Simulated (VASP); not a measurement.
BaP: relaxation of cell and atoms with PBE

The system is BaP.

```
Ba P
1.0
     4.01738    0.00000    0.00000
     0.00000    4.01738    0.00000
     0.00000    0.00000    4.01738
Ba P
1 1
Direct
  0.50000 0.50000 0.50000
  0.00000 0.00000 0.00000
```

The cell was generated, and may not be a known phase.

```
Program                : VASP 6.6.1
Task                   : relaxation of cell and atoms
Functional             : PBE
Potentials or basis    : VASP PAW PBE potentials, release 64 (Ba_sv, P)
Cutoff                 : 600 eV
k mesh                 : 4 × 4 × 4
Occupations            : gaussian, width 0.1 eV
Spin                   : no spin polarisation
Dipole correction      : no
Further INCAR settings : ALGO = Normal; EDIFF = 1e-06; IBRION = 2; EDIFFG = -0.04; NSW = 90; ISIF = 3
```

```json
{
 "Relaxed volume": "30.70 Å³/atom",
 "Relaxed cell": "a = 3.945 Å, b = 3.945 Å, c = 3.945 Å, α = 90.00°, β = 90.00°, γ = 90.00°",
 "Space group after relaxing (to 0.1 Å)": "Pm-3m (No. 221)",
 "Energy gained by relaxing": "9.9 meV/atom",
 "Ionic steps": "2",
 "Pressure after relaxing": "0.1 GPa",
 "Band gap on the k mesh": "zero (an odd number of electrons rules out a gap without spin polarisation)"
}
```

Step by step:
| step | energy change (eV) | largest force (eV/Å) | pressure (GPa) | volume (Å³) |
| --- | --- | --- | --- | --- |
| 1 | 0.0000 | 0.0000 | -1.85 | 64.84 |
| 2 | -0.0198 | 0.0000 | 0.11 | 61.39 |

Final structure:
```
CELL_PARAMETERS angstrom
3.94490 0.00000 0.00000
0.00000 3.94490 0.00000
0.00000 0.00000 3.94490
ATOMIC_POSITIONS crystal
Ba 0.50000 0.50000 0.50000
P 0.00000 0.00000 0.00000
```

Levels at points of the mesh, in eV from the Fermi level:
```
           k point  band 3  band 4  band 5  band 6  band 7  band 8  band 9  band 10  band 11
(0.00, 0.00, 0.00)  -12.48  -12.48   -9.34    0.40    0.40    0.40    0.88     0.88     3.77
(0.50, 0.00, 0.00)  -12.39  -12.39   -8.22   -2.93   -0.34   -0.34    1.92     5.42     5.87
(0.50, 0.50, 0.00)  -13.15  -12.31   -8.69   -1.22   -1.22    0.64    1.48     3.13     3.55
(0.50, 0.50, 0.50)  -13.00  -13.00   -8.12   -2.65   -2.65   -2.65    6.38     6.38     6.38
```

Wall time 9.7 s on 1 thread of Intel Xeon 8481C, on a shared host, peak memory 0.19 GiB.

Caveat: the k points lie up to 0.40 Å⁻¹ apart in the final cell, too coarse for converged energies and pressures of a metal; spin-orbit coupling is left out, which moves the levels of the heavy elements; an odd number of electrons without spin polarisation forces a metal; a magnetic or distorted state may lie lower.
